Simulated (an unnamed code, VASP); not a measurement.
Cu: VASP beside the unnamed code

```
Cu
1.0
     1.30677   -4.47428    0.00000
     1.30677    4.47428    0.00000
     0.00000    0.00000    2.51421
Cu
2
Cartesian
  1.3068 3.2749 0.6286
  1.3068 -3.2749 1.8857
```

Change from the starting cell: normal strain along x +0.0550, normal strain along y +0.1100.

Alike in both runs: task single point; functional PBE; k mesh 18 × 18 × 18; occupations gaussian, width 0.15 eV; no spin polarisation.

|  | VASP | unnamed code |
| --- | --- | --- |
| version | VASP 6.6.1 | unnamed code |
| potentials or method | VASP PAW PBE potentials, release 64 (Cu) | scalar-relativistic, plane waves, PAW |
| plane-wave cutoff (eV) | 520 | 520 |
| valence electrons in the cell | 22 | 38 |

VASP gave:

```
gap on the k mesh at the Fermi level (eV)                     : none
pressure (GPa)                                                : -11.3
traceless stress, the component that is largest in VASP (GPa) : 4.77
rms of the force components (eV/Å)                            : 0.058
```

Question: What did the unnamed code give for the same quantities?

Answer: gap on the k mesh at the Fermi level (eV): none; pressure (GPa): -12.8; traceless stress, the component that is largest in VASP (GPa): 4.77; rms of the force components (eV/Å): 0.061.

Atom by atom the forces differ by 0.003 eV/Å (rms over components). A gap of «none» marks a metal or a gap that the smearing closes. VASP's potentials hold 22 valence electrons a cell and the unnamed code's 38, so a difference there can come from the potentials and not from the codes.

Run times:

|  | VASP | unnamed code |
| --- | --- | --- |
| wall time | not given | 24 s |
| run on | 1 core | 2 threads |
| processor | Intel Xeon 6975P-C (Granite Rapids) | Arm Neoverse V1 |
| launch command | `mpirun -np 1 vasp_std > vasp.out` | `dft run input.yaml --threads 2 --pin off --max-ram 4096MiB --backend cpu --events-out ev --progress --plain --runs-dir out` |

Each run was timed once on a host shared with other jobs, which can slow it. A time includes anything else that the run computed. The unnamed code was a development build. These times show the scale of the cost.
